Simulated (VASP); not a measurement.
# Na3Ga (Pm-3m) in VASP: notebook

The runs below take Na3Ga through single point, relaxation of cell and atoms, with LDA.

All numbers are computed with VASP 6.6.1; they aren't measurements. Logs are shortened: lines on timing, memory, paths and dates and some standing lists are left out, and cuts for length are marked.

### 1 The cell of the first run

It takes space group Pm-3m (No. 221, cubic). Conventional cell: a = 4.575 Å, b = 4.575 Å, c = 4.575 Å, α = 90.00°, β = 90.00°, γ = 90.00°. Ga (site symmetry m-3m) has 6 Na at 2.29 Å within 3.0 Å. Na (site symmetry 4/mmm) has 2 Ga at 2.29 Å within 3.0 Å.

### 2 Single point, LDA

INCAR

```
SYSTEM = Na3Ga
ALGO = Normal
EDIFF = 1E-6
ENCUT = 500
GGA_COMPAT = .FALSE.
ISIF = 2
ISMEAR = -1
LASPH = .TRUE.
LCHARG = .FALSE.
LREAL = .FALSE.
LWAVE = .FALSE.
NBANDS = 25
NELM = 120
PREC = Accurate
SIGMA = 0.1
```

KPOINTS

```
k-points
0
G
  5 5 5
  0 0 0
```

POSCAR

```
Na3Ga
1.0
    4.5753648450      0.0000000000      0.0000000000
    0.0000000000      4.5753648450      0.0000000000
    0.0000000000      0.0000000000      4.5753648450
Ga Na
1 3
Direct
    0.0000000000      0.0000000000      0.0000000000
    0.5000000000      0.0000000000      0.0000000000
    0.0000000000      0.0000000000      0.5000000000
    0.0000000000      0.5000000000      0.0000000000
```

Potentials or basis: VASP PAW LDA potentials, release 64 (Ga_d, Na_pv).

Launch:

```console
$ cat potpaw_LDA.64/Ga_d/POTCAR potpaw_LDA.64/Na_pv/POTCAR > POTCAR
$ mpirun -np 1 vasp_std > vasp.out
```

OUTCAR:

```text
SYSTEM = Na3Ga
   EDIFF = 1E-6
   ENCUT = 500
   ISIF = 2
   ISMEAR = -1
   LASPH = .TRUE.
   LREAL = .FALSE.
   NELM = 120
   PREC = Accurate

 ion  position               nearest neighbor table
   1  0.000  0.000  0.000-   2 2.29   3 2.29   4 2.29   3 2.29   4 2.29   2 2.29
   2  0.500  0.000  0.000-   1 2.29   1 2.29
   3  0.000  0.000  0.500-   1 2.29   1 2.29
   4  0.000  0.500  0.000-   1 2.29   1 2.29

  LATTYP: Found a simple cubic cell.
 ALAT       =     4.5753648450

  Lattice vectors:

 A1 = (   4.5753648450,   0.0000000000,   0.0000000000)
 A2 = (   0.0000000000,   4.5753648450,   0.0000000000)
 A3 = (   0.0000000000,   0.0000000000,   4.5753648450)

Analysis of symmetry for initial positions (statically):
=====================================================================
 Subroutine PRICEL returns:
 Original cell was already a primitive cell.

 Routine SETGRP: Setting up the symmetry group for a
 simple cubic supercell.

 Subroutine GETGRP returns: Found 48 space group operations
 (whereof 48 operations were pure point group operations)
 out of a pool of 48 trial point group operations.

The static configuration has the point symmetry O_h .

Analysis of symmetry for dynamics (positions and initial velocities):
=====================================================================
 Subroutine PRICEL returns:
 Original cell was already a primitive cell.

 Routine SETGRP: Setting up the symmetry group for a
 simple cubic supercell.

 Subroutine GETGRP returns: Found 48 space group operations
 (whereof 48 operations were pure point group operations)
 out of a pool of 48 trial point group operations.

The dynamic configuration has the point symmetry O_h .

 Subroutine INISYM returns: Found 48 space group operations
 (whereof 48 operations are pure point group operations),
 and found     1 'primitive' translations

----------------------------------------------------------------------------------------

                                     Primitive cell

  volume of cell :      95.7805

  direct lattice vectors                    reciprocal lattice vectors
     4.575364845  0.000000000  0.000000000     0.218561805  0.000000000  0.000000000
     0.000000000  4.575364845  0.000000000     0.000000000  0.218561805  0.000000000
     0.000000000  0.000000000  4.575364845     0.000000000  0.000000000  0.218561805

  length of vectors
     4.575364845  4.575364845  4.575364845     0.218561805  0.218561805  0.218561805

  position of ions in fractional coordinates (direct lattice)
     0.000000000  0.000000000  0.000000000
     0.500000000  0.000000000  0.000000000
     0.000000000  0.000000000  0.500000000
     0.000000000  0.500000000  0.000000000

  ion indices of the primitive-cell ions
   primitive index   ion index
                 1           1
                 2           2
                 3           3
                 4           4

----------------------------------------------------------------------------------------

 KPOINTS: k-points

Automatic generation of k-mesh.
 Grid dimensions read from file:
 generate k-points for:    5    5    5

 Generating k-lattice:

  Cartesian coordinates                     Fractional coordinates (reciprocal lattice)
     0.043712361  0.000000000  0.000000000     0.200000000  0.000000000  0.000000000
     0.000000000  0.043712361  0.000000000     0.000000000  0.200000000  0.000000000
     0.000000000  0.000000000  0.043712361     0.000000000  0.000000000  0.200000000

  Length of vectors
     0.043712361  0.043712361  0.043712361

  Shift w.r.t. Gamma in fractional coordinates (k-lattice)
     0.000000000  0.000000000  0.000000000

 Subroutine IBZKPT returns following result:
 ===========================================

 Found     10 irreducible k-points:

 Following reciprocal coordinates:
            Coordinates               Weight
  0.000000  0.000000  0.000000      1.000000
  0.200000  0.000000  0.000000      6.000000
  0.400000  0.000000  0.000000      6.000000
  0.200000  0.200000  0.000000     12.000000
  0.400000  0.200000  0.000000     24.000000
  0.400000  0.400000  0.000000     12.000000
  0.200000  0.200000  0.200000      8.000000
  0.400000  0.200000  0.200000     24.000000
  0.400000  0.400000  0.200000     24.000000
  0.400000  0.400000  0.400000      8.000000
   k-points           NKPTS =     10   k-points in BZ     NKDIM =     10   number of bands    NBANDS=     25
   number of dos      NEDOS =    301   number of ions     NIONS =      4
   total plane-waves  NPLWV =  46656
   dimension x,y,z NGX =    36 NGY =   36 NGZ =   36
   dimension x,y,z NGXF=    72 NGYF=   72 NGZF=   72
   ions per type =               1   3
   NGX,Y,Z   is equivalent  to a cutoff of  13.08, 13.08, 13.08 a.u.
   NGXF,Y,Z  is equivalent  to a cutoff of  26.16, 26.16, 26.16 a.u.
 SYSTEM =  Na3Ga
   PREC   = accura    normal or accurate (medium, high low for compatibility)
   ISTART =      0    job   : 0-new  1-cont  2-samecut
   ICHARG =      2    charge: 1-file 2-atom 10-const
   ISPIN  =      1    spin polarized calculation?
   LNONCOLLINEAR =      F non collinear calculations
   LSORBIT =      F    spin-orbit coupling
   LASPH  =      T    aspherical Exc in radial PAW
   ENCUT  =  500.0 eV  36.75 Ry    6.06 a.u.   8.34  8.34  8.34*2*pi/ulx,y,z
   NELM   =    120;   NELMIN=  2; NELMDL= -5     # of ELM steps
   EDIFF  = 0.1E-05   stopping-criterion for ELM
   LREAL  =      F    real-space projection
   EDIFFG = 0.1E-04   stopping-criterion for IOM
   NSW    =      0    number of steps for IOM
   IBRION =     -1    ionic relax: 0-MD 1-quasi-New 2-CG
   NFREE  =      0    steps in history (QN), initial steepest desc. (CG)
   ISIF   =      2    stress and relaxation
   ISYM   =      2    0-nonsym 1-usesym 2-fastsym
   POTIM  = 0.5000    time-step for ionic-motion
   TEBEG  =    0.0;   TEEND  =   0.0 temperature during run
   PSTRESS=    0.0 pullay stress
   NELECT =      34.0000    total number of electrons
   NUPDOWN=      -1.0000    fix difference up-down
   EMIN   =  10.00;   EMAX   =-10.00  energy-range for DOS
   EFERMI =   0.00;   METHOD = LEGACY
   ISMEAR =    -1;   SIGMA  =   0.10  broadening in eV -4-tet -1-fermi 0-gaus
   EFERMI_NEDOS =   21; number of points for ismear=-14 and -15
   IALGO  =     38    algorithm
   IMIX   =      4    mixing-type and parameters
     AMIX     =   0.40;   BMIX     =  1.00
     AMIX_MAG =   1.60;   BMIX_MAG =  1.00
  volume/ion in A,a.u.               =      23.95       161.59
  Fermi-wavevector in a.u.,A,eV,Ry     =   1.159156  2.190488 18.281383  1.343644
  Thomas-Fermi vector in A             =   2.295752
   LORBIT       =      0    0 simple, 1 ext, 2 COOP (PROOUT), +10 PAW based schemes
   GGA     = CA    functional components
   LHFCALC =     F    Hartree Fock is set to
   AEXX    =    0.0000 exact exchange contribution
   IVDW    =     0    specifies the selected vdW correction
   LEPSILON=     F    determine dielectric tensor
   LRPA    =     F    only Hartree local field effects (RPA)
 non-spin polarized calculation
  energy-cutoff  :      500.00
  volume of cell :       95.78
 maximum number of plane-waves:      2469
 NGX is ok and might be reduce to    36

 number of electron      34.0000005 magnetization

 Free energy of the ion-electron system (eV)
  ---------------------------------------------------
  ext. energy  EPLUGINS =         0.00000000
  ---------------------------------------------------
  free energy    TOTEN  =        -3.55067588 eV

  energy without entropy =       -3.49004368  energy(sigma->0) =       -3.52035978

 E-fermi :   1.5537     XC(G=0):  -8.2104

 val. band max:        1.3737700637   @ k =   0.2000   0.2000   0.2000
 cond. band min:       1.7211865539   @ k =   0.4000   0.2000   0.2000
 fundamental gap:      0.3474164902
 Fermi energy:         1.5536560795

 k-point     1 :       0.0000    0.0000    0.0000
  band No.  band energies     occupation
      1     -22.9769      2.00000
      2     -22.9769      2.00000
      3     -22.9769      2.00000
      4     -22.7163      2.00000
      5     -22.7163      2.00000
      6     -22.7163      2.00000
[... 17 lines left out ...]
     24       9.2406      0.00000
     25       9.7444      0.00000

 k-point     2 :       0.2000    0.0000    0.0000
  band No.  band energies     occupation
      1     -22.9831      2.00000
      2     -22.9740      2.00000
      3     -22.9740      2.00000
      4     -22.7235      2.00000
      5     -22.7181      2.00000
      6     -22.7181      2.00000
[... 17 lines left out ...]
     24       9.1900      0.00000
     25       9.4357      0.00000

 k-point     3 :       0.4000    0.0000    0.0000
  band No.  band energies     occupation
      1     -22.9937      2.00000
      2     -22.9691      2.00000
      3     -22.9691      2.00000
      4     -22.7346      2.00000
      5     -22.7231      2.00000
      6     -22.7231      2.00000
[... 17 lines left out ...]
     24       8.9804      0.00000
     25       9.8624      0.00000

 k-point     4 :       0.2000    0.2000    0.0000
  band No.  band energies     occupation
      1     -23.0035      2.00000
      2     -22.9711      2.00000
      3     -22.9588      2.00000
      4     -22.7390      2.00000
      5     -22.7188      2.00000
      6     -22.7184      2.00000
[... 17 lines left out ...]
     24       8.3426      0.00000
     25       9.6945      0.00000
[... 85 lines left out ...]
 k-point     8 :       0.4000    0.2000    0.2000
  band No.  band energies     occupation
      1     -23.0477      2.00000
      2     -22.9533      2.00000
      3     -22.9439      2.00000
      4     -22.7566      2.00000
      5     -22.7493      2.00000
      6     -22.7376      2.00000
[... 17 lines left out ...]
     24       9.1365      0.00000
     25       9.2461      0.00000

 k-point     9 :       0.4000    0.4000    0.2000
  band No.  band energies     occupation
      1     -23.0774      2.00000
      2     -22.9470      2.00000
      3     -22.9325      2.00000
      4     -22.7718      2.00000
      5     -22.7527      2.00000
      6     -22.7522      2.00000
[... 17 lines left out ...]
     24       9.4649      0.00000
     25       9.9781      0.00000

 k-point    10 :       0.4000    0.4000    0.4000
  band No.  band energies     occupation
      1     -23.1100      2.00000
      2     -22.9319      2.00000
      3     -22.9319      2.00000
      4     -22.7725      2.00000
      5     -22.7708      2.00000
      6     -22.7708      2.00000
[... 17 lines left out ...]
     24      11.0048      0.00000
     25      11.0048      0.00000

------------------------ aborting loop because EDIFF is reached ----------------------------------------

  FORCE on cell =-STRESS in cart. coord.  units (eV):
  Direction    XX          YY          ZZ          XY          YZ          ZX
  --------------------------------------------------------------------------------------
  -------------------------------------------------------------------------------------
  Total       12.0702253     12.0702253     12.0702253     -0.0000000     -0.0000000     -0.0000000
  in kB      201.9057861    201.9057861    201.9057861     -0.0000000     -0.0000000     -0.0000000
  external PRESSURE =     201.9057861 kB  Pullay stress =       0.0000000 kB

 VOLUME and BASIS-vectors are now :
 -----------------------------------------------------------------------------
  energy-cutoff  :      500.00
  volume of cell :       95.78
      direct lattice vectors                 reciprocal lattice vectors
     4.575364845  0.000000000  0.000000000     0.218561805  0.000000000  0.000000000
     0.000000000  4.575364845  0.000000000     0.000000000  0.218561805  0.000000000
     0.000000000  0.000000000  4.575364845     0.000000000  0.000000000  0.218561805

 POSITION                                       TOTAL-FORCE (eV/Angst)
 -----------------------------------------------------------------------------------
      0.00000      0.00000      0.00000         0.000000      0.000000      0.000000
      2.28768      0.00000      0.00000         0.000000      0.000000      0.000000
      0.00000      0.00000      2.28768         0.000000      0.000000      0.000000
      0.00000      2.28768      0.00000         0.000000      0.000000      0.000000
 -----------------------------------------------------------------------------------
    total drift:                                0.000000      0.000000     -0.000000

  FREE ENERGIE OF THE ION-ELECTRON SYSTEM (eV)
  ---------------------------------------------------
  free  energy   TOTEN  =        -3.5506758769 eV

  energy  without entropy=       -3.4900436832  energy(sigma->0) =       -3.52035978
```

It took 12 s on 1 thread of Intel Xeon 8481C, shared host; peak memory 0.18 GiB.

Results:

- Free energy: -3.5507 eV
- Pressure: 20.2 GPa
- Band gap on the k mesh: zero (bands 17 and 18 overlap by 1.59 eV)

Caveat: the cell stands under pressure.

### 3 Relaxation of cell and atoms, LDA, target pressure 30 GPa, at which the enthalpy is minimised

This run uses another cell than the first one, of 36.38 Å³/atom.

INCAR

```
SYSTEM = Na3Ga
PREC = Accurate ; ENCUT = 500
EDIFF = 1E-7 ; ISMEAR = -1
SIGMA = 0.1 ; LREAL = .FALSE.
LASPH = .TRUE. ; NELM = 120
ALGO = Normal ; ISIF = 3
LWAVE = .FALSE. ; LCHARG = .FALSE.
IBRION = 2 ; NSW = 80
EDIFFG = -0.02 ; PSTRESS = 300.0
GGA_COMPAT = .FALSE. ; NELMIN = 4
```

KPOINTS

```
Automatic mesh
0
G
  5 5 5
  0 0 0
```

POSCAR

```
Na3Ga
1.0
    5.2600000000      0.0000000000      0.0000000000
    0.0000000000      5.2600000000      0.0000000000
    0.0000000000      0.0000000000      5.2600000000
Ga Na
1 3
Direct
    0.0000000000      0.0000000000      0.0000000000
    0.5000000000      0.0000000000      0.0000000000
    0.0000000000      0.0000000000      0.5000000000
    0.0000000000      0.5000000000      0.0000000000
```

Potentials or basis: VASP PAW LDA potentials, release 64 (Ga_d, Na_pv).

Launch:

```console
$ cat potpaw_LDA.64/Ga_d/POTCAR potpaw_LDA.64/Na_pv/POTCAR > POTCAR
$ mpirun -np 1 vasp_std > vasp.out
```

Wall time 93 s (1 thread of Intel Xeon 8481C, shared host); peak memory 0.21 GiB.

It converged, with:

| Property | Result |
| --- | --- |
| Free energy | -1.9268 eV |
| Relaxed volume | 21.31 Å³/atom |
| Relaxed cell | a = 4.401 Å, b = 4.401 Å, c = 4.401 Å, α = 90.00°, β = 90.00°, γ = 90.00° |
| Space group after relaxing (to 0.1 Å) | Pm-3m (No. 221) |
| Energy change on relaxing (the run minimises the enthalpy) | +1129.1 meV/atom |
| Ionic steps | 5 |
| Pressure after relaxing | 30.0 GPa |
| Band gap on the k mesh | zero (bands 17 and 18 overlap by 1.76 eV) |

The path:
| step | energy change (eV) | largest force (eV/Å) | pressure (GPa) | volume (Å³) |
| --- | --- | --- | --- | --- |
| 1 | 0.0000 | 0.0000 | 3.09 | 145.53 |
| 2 | 19.2717 | 0.0000 | 143.91 | 51.03 |
| 3 | 3.7376 | 0.0000 | 25.26 | 89.76 |
| 4 | 4.2585 | 0.0000 | 28.42 | 86.64 |
| 5 | 4.5163 | 0.0000 | 30.03 | 85.23 |

Final structure:
```
CELL_PARAMETERS angstrom
4.40082 0.00000 0.00000
0.00000 4.40082 0.00000
0.00000 0.00000 4.40082
ATOMIC_POSITIONS crystal
Ga 0.00000 0.00000 0.00000
Na 0.50000 0.00000 0.00000
Na 0.00000 0.00000 0.50000
Na 0.00000 0.50000 0.00000
```

Levels at points of the mesh, in eV from the Fermi level:
```tsv
k point	band 15	band 16	band 17	band 18	band 19	band 20
(0.00, 0.00, 0.00)	-7.56	0.35	0.64	0.64	0.64	4.38
```

Caveat: the cell is relaxed towards a set pressure, so the run minimises the enthalpy, not the energy; the volume moved by over 15 % at a fixed basis, so the end points are rough.

The gap in the log of VASP goes by the Fermi energy; the results here count the filled bands.